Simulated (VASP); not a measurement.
# GaAs in VASP: single point with PBE

Aim: the single point of GaAs with PBE.

Everything below comes from runs of VASP 6.6.1. Logs are shortened: lines on timing, memory, paths and dates and some standing lists are left out, and cuts for length are marked.

## Step 1: The cell of the first run

The cell holds a slab with vacuum, 2 atoms: a = 4.045 Å, b = 4.045 Å, c = 28.000 Å, α = 90.00°, β = 90.00°, γ = 120.00°.

## Step 2: Single point, PBE

INCAR reads:

```
SYSTEM = GaAs
PREC = Accurate
ENCUT = 400
EDIFF = 1E-6
ISMEAR = 0
SIGMA = 0.02
LREAL = .False.
LASPH = .True.
NELM = 120
ALGO = Normal
ISIF = 2
LWAVE = .False.
LCHARG = .False.
LDIPOL = .True.
IDIPOL = 3
DIPOL = 0.5 0.5 0.500
GGA = PE
NBANDS = 16
GGA_COMPAT = .False.
NELMDL = -8
```

KPOINTS reads:

```
regular mesh
0
Gamma
  9 9 1
  0 0 0
```

POSCAR reads:

```
GaAs
1.0
    4.0452655321      0.0000000000      0.0000000000
   -2.0226327661      3.5033027159      0.0000000000
    0.0000000000      0.0000000000     28.0000000000
Ga As
1 1
Direct
    0.3333333333      0.6666666667      0.5103538857
    0.6666666667      0.3333333333      0.4896461143
```

Potentials or basis: VASP PAW PBE potentials, release 64 (Ga_d, As).

Run with:

```console
> cat potpaw_PBE.64/Ga_d/POTCAR potpaw_PBE.64/As/POTCAR > POTCAR
> mpirun -np 1 vasp_std > vasp.out
```

OUTCAR:

```text
SYSTEM = GaAs
   PREC = Accurate
   ENCUT = 400
   EDIFF = 1E-6
   ISMEAR = 0
   LREAL = .False.
   LASPH = .True.
   NELM = 120
   ISIF = 2
   GGA = PE
   NELMDL = -8

 ion  position               nearest neighbor table
   1  0.333  0.667  0.510-   2 2.41   2 2.41   2 2.41
   2  0.667  0.333  0.490-   1 2.41   1 2.41   1 2.41

  LATTYP: Found a hexagonal cell.
 ALAT       =     4.0452655321
 C/A-ratio  =     6.9216717117

  Lattice vectors:

 A1 = (   4.0452655321,   0.0000000000,   0.0000000000)
 A2 = (  -2.0226327661,   3.5033027159,   0.0000000000)
 A3 = (   0.0000000000,   0.0000000000,  28.0000000000)

Analysis of symmetry for initial positions (statically):
=====================================================================
 Subroutine PRICEL returns:
 Original cell was already a primitive cell.

 Routine SETGRP: Setting up the symmetry group for a
 hexagonal supercell.

 Subroutine GETGRP returns: Found  6 space group operations
 (whereof  6 operations were pure point group operations)
 out of a pool of 24 trial point group operations.

The static configuration has the point symmetry C_3v.

Analysis of symmetry for dynamics (positions and initial velocities):
=====================================================================
 Subroutine PRICEL returns:
 Original cell was already a primitive cell.

 Routine SETGRP: Setting up the symmetry group for a
 hexagonal supercell.

 Subroutine GETGRP returns: Found  6 space group operations
 (whereof  6 operations were pure point group operations)
 out of a pool of 24 trial point group operations.

The dynamic configuration has the point symmetry C_3v.

 Subroutine INISYM returns: Found  6 space group operations
 (whereof  6 operations are pure point group operations),
 and found     1 'primitive' translations

----------------------------------------------------------------------------------------

                                     Primitive cell

  volume of cell :     396.8101

  direct lattice vectors                    reciprocal lattice vectors
     4.045265532  0.000000000  0.000000000     0.247202561  0.142722465  0.000000000
    -2.022632766  3.503302716  0.000000000     0.000000000  0.285444930  0.000000000
     0.000000000  0.000000000 28.000000000     0.000000000  0.000000000  0.035714286

  length of vectors
     4.045265532  4.045265532 28.000000000     0.285444930  0.285444930  0.035714286

  position of ions in fractional coordinates (direct lattice)
     0.333333333  0.666666667  0.510353886
     0.666666667  0.333333333  0.489646114

  ion indices of the primitive-cell ions
   primitive index   ion index
                 1           1
                 2           2

----------------------------------------------------------------------------------------

 KPOINTS: regular mesh

Automatic generation of k-mesh.
 Grid dimensions read from file:
 generate k-points for:    9    9    1

 Generating k-lattice:

  Cartesian coordinates                     Fractional coordinates (reciprocal lattice)
     0.027466951  0.015858052  0.000000000     0.111111111  0.000000000  0.000000000
     0.000000000  0.031716103  0.000000000     0.000000000  0.111111111  0.000000000
     0.000000000  0.000000000  0.035714286     0.000000000  0.000000000  1.000000000

  Length of vectors
     0.031716103  0.031716103  0.035714286

  Shift w.r.t. Gamma in fractional coordinates (k-lattice)
     0.000000000  0.000000000  0.000000000

 Subroutine IBZKPT returns following result:
 ===========================================

 Found     12 irreducible k-points:

 Following reciprocal coordinates:
            Coordinates               Weight
  0.000000  0.000000  0.000000      1.000000
  0.111111 -0.000000  0.000000      6.000000
  0.222222 -0.000000  0.000000      6.000000
  0.333333  0.000000  0.000000      6.000000
  0.444444 -0.000000  0.000000      6.000000
  0.111111  0.111111  0.000000      6.000000
  0.222222  0.111111  0.000000     12.000000
  0.333333  0.111111  0.000000     12.000000
  0.444444  0.111111  0.000000      6.000000
  0.222222  0.222222  0.000000      6.000000
  0.333333  0.222222  0.000000     12.000000
  0.333333  0.333333  0.000000      2.000000
   k-points           NKPTS =     12   k-points in BZ     NKDIM =     12   number of bands    NBANDS=     16
   number of dos      NEDOS =    301   number of ions     NIONS =      2
   total plane-waves  NPLWV = 150528
   dimension x,y,z NGX =    28 NGY =   28 NGZ =  192
   dimension x,y,z NGXF=    56 NGYF=   56 NGZF=  384
   ions per type =               1   1
   NGX,Y,Z   is equivalent  to a cutoff of  11.51, 11.51, 11.40 a.u.
   NGXF,Y,Z  is equivalent  to a cutoff of  23.01, 23.01, 22.80 a.u.
 SYSTEM =  GaAs
   PREC   = accura    normal or accurate (medium, high low for compatibility)
   ISTART =      0    job   : 0-new  1-cont  2-samecut
   ICHARG =      2    charge: 1-file 2-atom 10-const
   ISPIN  =      1    spin polarized calculation?
   LNONCOLLINEAR =      F non collinear calculations
   LSORBIT =      F    spin-orbit coupling
   LASPH  =      T    aspherical Exc in radial PAW
   ENCUT  =  400.0 eV  29.40 Ry    5.42 a.u.   6.60  6.60 45.66*2*pi/ulx,y,z
   NELM   =    120;   NELMIN=  2; NELMDL= -8     # of ELM steps
   EDIFF  = 0.1E-05   stopping-criterion for ELM
   LREAL  =      F    real-space projection
   EDIFFG = 0.1E-04   stopping-criterion for IOM
   NSW    =      0    number of steps for IOM
   IBRION =     -1    ionic relax: 0-MD 1-quasi-New 2-CG
   NFREE  =      0    steps in history (QN), initial steepest desc. (CG)
   ISIF   =      2    stress and relaxation
   ISYM   =      2    0-nonsym 1-usesym 2-fastsym
   POTIM  = 0.5000    time-step for ionic-motion
   TEBEG  =    0.0;   TEEND  =   0.0 temperature during run
   PSTRESS=    0.0 pullay stress
   NELECT =      18.0000    total number of electrons
   NUPDOWN=      -1.0000    fix difference up-down
   EMIN   =  10.00;   EMAX   =-10.00  energy-range for DOS
   EFERMI =   0.00;   METHOD = LEGACY
   ISMEAR =     0;   SIGMA  =   0.02  broadening in eV -4-tet -1-fermi 0-gaus
   EFERMI_NEDOS =   21; number of points for ismear=-14 and -15
   IALGO  =     38    algorithm
   IMIX   =      4    mixing-type and parameters
     AMIX     =   0.40;   BMIX     =  1.00
     AMIX_MAG =   1.60;   BMIX_MAG =  1.00
  volume/ion in A,a.u.               =     198.41      1338.90
  Fermi-wavevector in a.u.,A,eV,Ry     =   0.583855  1.103325  4.638039  0.340886
  Thomas-Fermi vector in A             =   1.629320
   LORBIT       =      0    0 simple, 1 ext, 2 COOP (PROOUT), +10 PAW based schemes
   GGA     = PE    functional components
   LHFCALC =     F    Hartree Fock is set to
   AEXX    =    0.0000 exact exchange contribution
   IVDW    =     0    specifies the selected vdW correction
   LEPSILON=     F    determine dielectric tensor
   LRPA    =     F    only Hartree local field effects (RPA)
 non-spin polarized calculation
 Gauss-broadening in eV      SIGMA  =   0.02
  energy-cutoff  :      400.00
  volume of cell :      396.81
 maximum number of plane-waves:      7303
 NGX is ok and might be reduce to    28
   NGX = 13   NGY = 13   NGZ = 91

 dipolmoment           0.000000      0.000000      0.000003 electrons x Angstroem

 number of electron      18.0000015 magnetization

 dipolmoment           0.000000      0.000000     -0.059419 electrons x Angstroem

 Free energy of the ion-electron system (eV)
  ---------------------------------------------------
  ext. energy  EPLUGINS =         0.00000000
  ---------------------------------------------------
  free energy    TOTEN  =        -7.46504045 eV

  energy without entropy =       -7.46504045  energy(sigma->0) =       -7.46504045

 E-fermi :  -4.0836     XC(G=0):  -1.5950

 val. band max:       -4.2052063640   @ k =   0.3333   0.3333   0.0000
 cond. band min:      -3.1087870548   @ k =   0.0000   0.0000   0.0000
 fundamental gap:      1.0964193092
 Fermi energy:        -4.0836228067

 k-point     1 :       0.0000    0.0000    0.0000
  band No.  band energies     occupation
      1     -18.6862      2.00000
      2     -18.5874      2.00000
      3     -18.5874      2.00000
      4     -18.5271      2.00000
      5     -18.5271      2.00000
      6     -15.3000      2.00000
[... 8 lines left out ...]
     15       0.9398      0.00000
     16       1.3353      0.00000

 k-point     2 :       0.1111   -0.0000    0.0000
  band No.  band energies     occupation
      1     -18.6823      2.00000
      2     -18.5910      2.00000
      3     -18.5865      2.00000
      4     -18.5289      2.00000
      5     -18.5239      2.00000
      6     -15.1860      2.00000
[... 8 lines left out ...]
     15       1.2601      0.00000
     16       1.4317      0.00000

 k-point     3 :       0.2222   -0.0000    0.0000
  band No.  band energies     occupation
      1     -18.6737      2.00000
      2     -18.5993      2.00000
      3     -18.5850      2.00000
      4     -18.5333      2.00000
      5     -18.5151      2.00000
      6     -14.8592      2.00000
[... 8 lines left out ...]
     15       1.8851      0.00000
     16       2.1478      0.00000

 k-point     4 :       0.3333    0.0000    0.0000
  band No.  band energies     occupation
      1     -18.6666      2.00000
      2     -18.6068      2.00000
      3     -18.5840      2.00000
      4     -18.5381      2.00000
      5     -18.5043      2.00000
      6     -14.3859      2.00000
[... 8 lines left out ...]
     15       2.8405      0.00000
     16       2.9328      0.00000

 k-point     5 :       0.4444   -0.0000    0.0000
  band No.  band energies     occupation
      1     -18.6641      2.00000
      2     -18.6097      2.00000
      3     -18.5837      2.00000
      4     -18.5411      2.00000
      5     -18.4969      2.00000
      6     -13.9662      2.00000
[... 8 lines left out ...]
     15       3.4063      0.00000
     16       3.8791      0.00000

 k-point     6 :       0.1111    0.1111    0.0000
  band No.  band energies     occupation
      1     -18.6759      2.00000
      2     -18.5969      2.00000
      3     -18.5855      2.00000
      4     -18.5318      2.00000
      5     -18.5181      2.00000
      6     -14.9650      2.00000
[... 8 lines left out ...]
     15       1.5183      0.00000
     16       1.9939      0.00000

 k-point     7 :       0.2222    0.1111    0.0000
  band No.  band energies     occupation
      1     -18.6675      2.00000
      2     -18.6049      2.00000
      3     -18.5848      2.00000
      4     -18.5359      2.00000
      5     -18.5089      2.00000
      6     -14.5592      2.00000
[... 8 lines left out ...]
     15       2.0281      0.00000
     16       2.5716      0.00000

 k-point     8 :       0.3333    0.1111    0.0000
  band No.  band energies     occupation
      1     -18.6621      2.00000
      2     -18.6100      2.00000
      3     -18.5847      2.00000
      4     -18.5395      2.00000
      5     -18.5004      2.00000
      6     -14.0864      2.00000
[... 8 lines left out ...]
     15       3.0223      0.00000
     16       3.4560      0.00000

 k-point     9 :       0.4444    0.1111    0.0000
  band No.  band energies     occupation
      1     -18.6608      2.00000
      2     -18.6112      2.00000
      3     -18.5848      2.00000
      4     -18.5408      2.00000
      5     -18.4971      2.00000
      6     -13.8434      2.00000
[... 8 lines left out ...]
     15       3.7884      0.00000
     16       3.8581      0.00000

 k-point    10 :       0.2222    0.2222    0.0000
  band No.  band energies     occupation
      1     -18.6598      2.00000
      2     -18.6106      2.00000
      3     -18.5856      2.00000
      4     -18.5382      2.00000
      5     -18.5030      2.00000
      6     -14.1358      2.00000
[... 8 lines left out ...]
     15       2.5541      0.00000
     16       2.8689      0.00000

 k-point    11 :       0.3333    0.2222    0.0000
  band No.  band energies     occupation
      1     -18.6547      2.00000
      2     -18.6139      2.00000
      3     -18.5864      2.00000
      4     -18.5396      2.00000
      5     -18.4997      2.00000
      6     -13.7760      2.00000
[... 8 lines left out ...]
     15       3.5610      0.00000
     16       3.8005      0.00000

 k-point    12 :       0.3333    0.3333    0.0000
  band No.  band energies     occupation
      1     -18.6505      2.00000
      2     -18.6162      2.00000
      3     -18.5873      2.00000
      4     -18.5394      2.00000
      5     -18.5001      2.00000
      6     -13.6365      2.00000
[... 8 lines left out ...]
     15       3.7064      0.00000
     16       3.7557      0.00000

------------------------ aborting loop because EDIFF is reached ----------------------------------------

 vacuum level on the upper side and lower side of the slab       (xc-potential included)        -0.378         0.365

  FORCE on cell =-STRESS in cart. coord.  units (eV):
  Direction    XX          YY          ZZ          XY          YZ          ZX
  --------------------------------------------------------------------------------------
  -------------------------------------------------------------------------------------
  Total       -0.0211540     -0.0211540     -0.0528282      0.0000000      0.0000000     -0.0000000
  in kB       -0.0854122     -0.0854122     -0.2133014      0.0000000      0.0000000     -0.0000000
  external PRESSURE =      -0.1280419 kB  Pullay stress =       0.0000000 kB

 VOLUME and BASIS-vectors are now :
 -----------------------------------------------------------------------------
  energy-cutoff  :      400.00
  volume of cell :      396.81
      direct lattice vectors                 reciprocal lattice vectors
     4.045265532  0.000000000  0.000000000     0.247202561  0.142722465  0.000000000
    -2.022632766  3.503302716  0.000000000     0.000000000  0.285444930  0.000000000
     0.000000000  0.000000000 28.000000000     0.000000000  0.000000000  0.035714286

 POSITION                                       TOTAL-FORCE (eV/Angst)
 -----------------------------------------------------------------------------------
     -0.00000      2.33554     14.28991         0.000000     -0.000000      0.010099
      2.02263      1.16777     13.71009        -0.000000      0.000000     -0.010099
 -----------------------------------------------------------------------------------
    total drift:                                0.000005     -0.000003      0.000298

  FREE ENERGIE OF THE ION-ELECTRON SYSTEM (eV)
  ---------------------------------------------------
  free  energy   TOTEN  =        -7.4650404489 eV

  energy  without entropy=       -7.4650404489  energy(sigma->0) =       -7.46504045

 vacuum level on the upper side and lower side of the slab         0.590         1.349
```

Run time: 2.1 min. Hardware: 1 thread of Intel Xeon (Emerald Rapids), shared host; peak memory 0.4 GiB.

Results:

```
Free energy            : -7.4650 eV
Largest force          : 0.010 eV/Å
Band gap on the k mesh : 1.10 eV (least direct gap 1.23 eV)
```

Forces on the atoms (eV/Å):
```
Ga   0.000  0.000  0.010
As   0.000  0.000 -0.010
```
